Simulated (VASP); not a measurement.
# Sb in VASP: single point with LDA

Aim: the single point of Sb with LDA.

Everything below comes from runs of VASP 6.6.1. Logs are shortened: lines on timing, memory, paths and dates and some standing lists are left out, and cuts for length are marked.

### 1 The cell of the first run

The cell holds a sheet with vacuum, 2 atoms: a = 4.006 Å, b = 4.006 Å, c = 27.100 Å, α = 90.00°, β = 90.00°, γ = 120.00°.

### 2 Single point, LDA

File INCAR:

```
SYSTEM = Sb
PREC = Accurate
ENCUT = 400
EDIFF = 1E-6
ISMEAR = 0
SIGMA = 0.03
LREAL = .False.
LASPH = .True.
NELM = 120
ALGO = Normal
ISIF = 2
LWAVE = .False.
LCHARG = .True.
LDIPOL = .True.
IDIPOL = 3
DIPOL = 0.5 0.5 0.289
LELF = .True.
LVHAR = .True.
LVACPOTAV = .True.
NBANDS = 12
GGA_COMPAT = .False.
NELMDL = -8
```

File KPOINTS:

```
Automatic mesh
0
Gamma
  12 12 1
  0 0 0
```

File POSCAR:

```
Sb
1.0
    4.0057222907      0.0000000000      0.0000000000
   -2.0028611453      3.4690572642      0.0000000000
    0.0000000000      0.0000000000     27.1000000030
Sb
2
Direct
    0.3333333333      0.6666666667      0.2587665643
    0.6666666667      0.3333333333      0.3187242106
```

Potentials or basis: VASP PAW LDA potentials, release 64 (Sb).

The run is started by

```console
$ cat potpaw_LDA.64/Sb/POTCAR > POTCAR
$ mpirun -np 1 vasp_std > vasp.out
```

OUTCAR:

```text
SYSTEM = Sb
   PREC = Accurate
   ENCUT = 400
   EDIFF = 1E-6
   ISMEAR = 0
   LREAL = .False.
   LASPH = .True.
   NELM = 120
   ISIF = 2
   NELMDL = -8

 ion  position               nearest neighbor table
   1  0.333  0.667  0.259-   2 2.83   2 2.83   2 2.83
   2  0.667  0.333  0.319-   1 2.83   1 2.83   1 2.83

  LATTYP: Found a hexagonal cell.
 ALAT       =     4.0057222907
 C/A-ratio  =     6.7653217164

  Lattice vectors:

 A1 = (   4.0057222907,   0.0000000000,   0.0000000000)
 A2 = (  -2.0028611453,   3.4690572642,   0.0000000000)
 A3 = (   0.0000000000,   0.0000000000,  27.1000000030)

Analysis of symmetry for initial positions (statically):
=====================================================================
 Subroutine PRICEL returns:
 Original cell was already a primitive cell.

 Routine SETGRP: Setting up the symmetry group for a
 hexagonal supercell.

 Subroutine GETGRP returns: Found 12 space group operations
 (whereof  6 operations were pure point group operations)
 out of a pool of 24 trial point group operations.

The static configuration has the point symmetry C_3v.
 The point group associated with its full space group is D_3d.

Analysis of symmetry for dynamics (positions and initial velocities):
=====================================================================
 Subroutine PRICEL returns:
 Original cell was already a primitive cell.

 Routine SETGRP: Setting up the symmetry group for a
 hexagonal supercell.

 Subroutine GETGRP returns: Found 12 space group operations
 (whereof  6 operations were pure point group operations)
 out of a pool of 24 trial point group operations.

The dynamic configuration has the point symmetry C_3v.
 The point group associated with its full space group is D_3d.

 Subroutine INISYM returns: Found 12 space group operations
 (whereof  6 operations are pure point group operations),
 and found     1 'primitive' translations

----------------------------------------------------------------------------------------

                                     Primitive cell

  volume of cell :     376.5838

  direct lattice vectors                    reciprocal lattice vectors
     4.005722291  0.000000000  0.000000000     0.249642868  0.144131377  0.000000000
    -2.002861145  3.469057264  0.000000000     0.000000000  0.288262754  0.000000000
     0.000000000  0.000000000 27.100000003     0.000000000  0.000000000  0.036900369

  length of vectors
     4.005722291  4.005722291 27.100000003     0.288262754  0.288262754  0.036900369

  position of ions in fractional coordinates (direct lattice)
     0.333333333  0.666666667  0.258766564
     0.666666667  0.333333333  0.318724211

  ion indices of the primitive-cell ions
   primitive index   ion index
                 1           1
                 2           2

----------------------------------------------------------------------------------------

 KPOINTS: Automatic mesh

Automatic generation of k-mesh.
 Grid dimensions read from file:
 generate k-points for:   12   12    1

 Generating k-lattice:

  Cartesian coordinates                     Fractional coordinates (reciprocal lattice)
     0.020803572  0.012010948  0.000000000     0.083333333  0.000000000  0.000000000
     0.000000000  0.024021896  0.000000000     0.000000000  0.083333333  0.000000000
     0.000000000  0.000000000  0.036900369     0.000000000  0.000000000  1.000000000

  Length of vectors
     0.024021896  0.024021896  0.036900369

  Shift w.r.t. Gamma in fractional coordinates (k-lattice)
     0.000000000  0.000000000  0.000000000

 Subroutine IBZKPT returns following result:
 ===========================================

 Found     19 irreducible k-points:

 Following reciprocal coordinates:
            Coordinates               Weight
  0.000000  0.000000  0.000000      1.000000
  0.083333  0.000000  0.000000      6.000000
  0.166667  0.000000  0.000000      6.000000
  0.250000  0.000000  0.000000      6.000000
  0.333333  0.000000  0.000000      6.000000
  0.416667 -0.000000  0.000000      6.000000
[... 11 lines left out ...]
  0.333333  0.250000  0.000000     12.000000
  0.333333  0.333333  0.000000      2.000000
   k-points           NKPTS =     19   k-points in BZ     NKDIM =     19   number of bands    NBANDS=     12
   number of dos      NEDOS =    301   number of ions     NIONS =      2
   total plane-waves  NPLWV = 141120
   dimension x,y,z NGX =    28 NGY =   28 NGZ =  180
   dimension x,y,z NGXF=    56 NGYF=   56 NGZF=  360
   ions per type =               2
   NGX,Y,Z   is equivalent  to a cutoff of  11.62, 11.62, 11.04 a.u.
   NGXF,Y,Z  is equivalent  to a cutoff of  23.24, 23.24, 22.08 a.u.
 SYSTEM =  Sb
   PREC   = accura    normal or accurate (medium, high low for compatibility)
   ISTART =      0    job   : 0-new  1-cont  2-samecut
   ICHARG =      2    charge: 1-file 2-atom 10-const
   ISPIN  =      1    spin polarized calculation?
   LNONCOLLINEAR =      F non collinear calculations
   LSORBIT =      F    spin-orbit coupling
   LASPH  =      T    aspherical Exc in radial PAW
   ENCUT  =  400.0 eV  29.40 Ry    5.42 a.u.   6.53  6.53 44.19*2*pi/ulx,y,z
   NELM   =    120;   NELMIN=  2; NELMDL= -8     # of ELM steps
   EDIFF  = 0.1E-05   stopping-criterion for ELM
   LREAL  =      F    real-space projection
   EDIFFG = 0.1E-04   stopping-criterion for IOM
   NSW    =      0    number of steps for IOM
   IBRION =     -1    ionic relax: 0-MD 1-quasi-New 2-CG
   NFREE  =      0    steps in history (QN), initial steepest desc. (CG)
   ISIF   =      2    stress and relaxation
   ISYM   =      2    0-nonsym 1-usesym 2-fastsym
   POTIM  = 0.5000    time-step for ionic-motion
   TEBEG  =    0.0;   TEEND  =   0.0 temperature during run
   PSTRESS=    0.0 pullay stress
   NELECT =      10.0000    total number of electrons
   NUPDOWN=      -1.0000    fix difference up-down
   EMIN   =  10.00;   EMAX   =-10.00  energy-range for DOS
   EFERMI =   0.00;   METHOD = LEGACY
   ISMEAR =     0;   SIGMA  =   0.03  broadening in eV -4-tet -1-fermi 0-gaus
   EFERMI_NEDOS =   21; number of points for ismear=-14 and -15
   IALGO  =     38    algorithm
   IMIX   =      4    mixing-type and parameters
     AMIX     =   0.40;   BMIX     =  1.00
     AMIX_MAG =   1.60;   BMIX_MAG =  1.00
  volume/ion in A,a.u.               =     188.29      1270.66
  Fermi-wavevector in a.u.,A,eV,Ry     =   0.488413  0.922968  3.245639  0.238548
  Thomas-Fermi vector in A             =   1.490211
   LORBIT       =      0    0 simple, 1 ext, 2 COOP (PROOUT), +10 PAW based schemes
   GGA     = CA    functional components
   LHFCALC =     F    Hartree Fock is set to
   AEXX    =    0.0000 exact exchange contribution
   IVDW    =     0    specifies the selected vdW correction
   LEPSILON=     F    determine dielectric tensor
   LRPA    =     F    only Hartree local field effects (RPA)
 non-spin polarized calculation
 Gauss-broadening in eV      SIGMA  =   0.03
  energy-cutoff  :      400.00
  volume of cell :      376.58
 maximum number of plane-waves:      6941
 NGX is ok and might be reduce to    28

 number of electron      10.0000000 magnetization

 dipolmoment           0.000000      0.000000      0.000001 electrons x Angstroem

 number of electron       9.9999999 magnetization

 dipolmoment           0.000000      0.000000     -0.000000 electrons x Angstroem

 Free energy of the ion-electron system (eV)
  ---------------------------------------------------
  ext. energy  EPLUGINS =         0.00000000
  ---------------------------------------------------
  free energy    TOTEN  =        -9.12939372 eV

  energy without entropy =       -9.12939372  energy(sigma->0) =       -9.12939372

 E-fermi :  -2.9859     XC(G=0):  -2.0838

 val. band max:       -3.1292362213   @ k =   0.0000   0.0000   0.0000
 cond. band min:      -2.0187152811   @ k =   0.3333   0.0000   0.0000
 fundamental gap:      1.1105209402
 Fermi energy:        -2.9859496180

 k-point     1 :       0.0000    0.0000    0.0000
  band No.  band energies     occupation
      1     -14.9798      2.00000
      2      -9.6315      2.00000
      3      -3.9687      2.00000
      4      -3.1292      2.00000
      5      -3.1292      2.00000
      6      -1.4471      0.00000
      7      -0.2652      0.00000
      8      -0.2652      0.00000
      9       1.1982      0.00000
     10       1.5736      0.00000
     11       2.0071      0.00000
     12       2.2692      0.00000

 k-point     2 :       0.0833    0.0000    0.0000
  band No.  band energies     occupation
      1     -14.8995      2.00000
      2      -9.6160      2.00000
      3      -3.9342      2.00000
      4      -3.9245      2.00000
      5      -3.3210      2.00000
      6      -0.9554      0.00000
      7      -0.3400      0.00000
      8      -0.0810      0.00000
      9       1.3104      0.00000
     10       1.6565      0.00000
     11       2.0910      0.00000
     12       2.3576      0.00000

 k-point     3 :       0.1667    0.0000    0.0000
  band No.  band energies     occupation
      1     -14.6609      2.00000
      2      -9.6070      2.00000
      3      -5.1289      2.00000
      4      -3.8232      2.00000
      5      -3.7414      2.00000
      6      -1.3831      0.00000
      7       0.2661      0.00000
      8       0.3065      0.00000
      9       1.5601      0.00000
     10       1.9055      0.00000
     11       2.3337      0.00000
     12       2.6100      0.00000

 k-point     4 :       0.2500    0.0000    0.0000
  band No.  band energies     occupation
      1     -14.2726      2.00000
      2      -9.7339      2.00000
      3      -6.0663      2.00000
      4      -4.1828      2.00000
      5      -3.7977      2.00000
      6      -1.9016      0.00000
      7       0.3533      0.00000
      8       0.4928      0.00000
      9       1.7879      0.00000
     10       2.2861      0.00000
     11       2.7350      0.00000
     12       3.0044      0.00000

 k-point     5 :       0.3333    0.0000    0.0000
  band No.  band energies     occupation
      1     -13.7574      2.00000
      2     -10.1612      2.00000
      3      -6.4893      2.00000
      4      -4.5402      2.00000
      5      -4.0734      2.00000
      6      -2.0187      0.00000
      7      -0.1427      0.00000
      8       0.5437      0.00000
      9       2.2687      0.00000
     10       2.3906      0.00000
     11       3.2006      0.00000
     12       3.5217      0.00000
[... 153 lines left out ...]
      1     -12.6123      2.00000
      2     -11.2892      2.00000
      3      -6.5649      2.00000
      4      -5.4591      2.00000
      5      -4.7817      2.00000
      6      -1.2488      0.00000
      7      -0.1790      0.00000
      8       0.0880      0.00000
      9       2.2240      0.00000
     10       4.0848      0.00000
     11       4.3179      0.00000
     12       4.3966      0.00000

 k-point    17 :       0.2500    0.2500    0.0000
  band No.  band energies     occupation
      1     -12.9908      2.00000
      2     -10.8232      2.00000
      3      -6.4989      2.00000
      4      -5.9199      2.00000
      5      -4.3076      2.00000
      6      -1.2931      0.00000
      7      -0.4829      0.00000
      8       0.8713      0.00000
      9       2.9987      0.00000
     10       3.2843      0.00000
     11       3.6556      0.00000
     12       3.7589      0.00000

 k-point    18 :       0.3333    0.2500    0.0000
  band No.  band energies     occupation
      1     -12.4371      2.00000
      2     -11.3765      2.00000
      3      -6.8573      2.00000
      4      -5.5086      2.00000
      5      -4.7366      2.00000
      6      -1.6439      0.00000
      7       0.0230      0.00000
      8       0.6071      0.00000
      9       3.1009      0.00000
     10       3.6241      0.00000
     11       4.0905      0.00000
     12       4.4827      0.00000

 k-point    19 :       0.3333    0.3333    0.0000
  band No.  band energies     occupation
      1     -11.8923      2.00000
      2     -11.8923      2.00000
      3      -7.0534      2.00000
      4      -5.1065      2.00000
      5      -5.1065      2.00000
      6      -1.8728      0.00000
      7       0.4468      0.00000
      8       0.4468      0.00000
      9       3.3614      0.00000
     10       4.2675      0.00000
     11       4.2675      0.00000
     12       4.6675      0.00000

------------------------ aborting loop because EDIFF is reached ----------------------------------------

  FORCE on cell =-STRESS in cart. coord.  units (eV):
  Direction    XX          YY          ZZ          XY          YZ          ZX
  --------------------------------------------------------------------------------------
  -------------------------------------------------------------------------------------
  Total        0.1246887      0.1246887      0.2545204      0.0000000      0.0000000      0.0000000
  in kB        0.5304885      0.5304885      1.0828582      0.0000000      0.0000000      0.0000000
  external PRESSURE =       0.7146117 kB  Pullay stress =       0.0000000 kB

 VOLUME and BASIS-vectors are now :
 -----------------------------------------------------------------------------
  energy-cutoff  :      400.00
  volume of cell :      376.58
      direct lattice vectors                 reciprocal lattice vectors
     4.005722291  0.000000000  0.000000000     0.249642868  0.144131377  0.000000000
    -2.002861145  3.469057264  0.000000000     0.000000000  0.288262754  0.000000000
     0.000000000  0.000000000 27.100000003     0.000000000  0.000000000  0.036900369

 POSITION                                       TOTAL-FORCE (eV/Angst)
 -----------------------------------------------------------------------------------
     -0.00000      2.31270      7.01257        -0.000000      0.000000     -0.160021
      2.00286      1.15635      8.63743         0.000000     -0.000000      0.160021
 -----------------------------------------------------------------------------------
    total drift:                               -0.000000      0.000000     -0.000003

  FREE ENERGIE OF THE ION-ELECTRON SYSTEM (eV)
  ---------------------------------------------------
  free  energy   TOTEN  =        -9.1293937172 eV

  energy  without entropy=       -9.1293937172  energy(sigma->0) =       -9.12939372

 vacuum level on the upper side and lower side of the slab         1.854         1.854
```

Wall time 1.9 min (1 thread of AMD EPYC (Zen 3), shared host); peak memory 0.26 GiB.

What came out:

* Free energy: -9.1294 eV
* Largest force: 0.160 eV/Å
* Band gap on the k mesh: 1.11 eV (least direct gap 1.68 eV)

Forces in eV/Å, atoms in the order of the input:
```
Sb   0.000  0.000 -0.160
Sb   0.000  0.000  0.160
```

Caveat: spin-orbit coupling is left out, which moves the levels of the heavy elements.
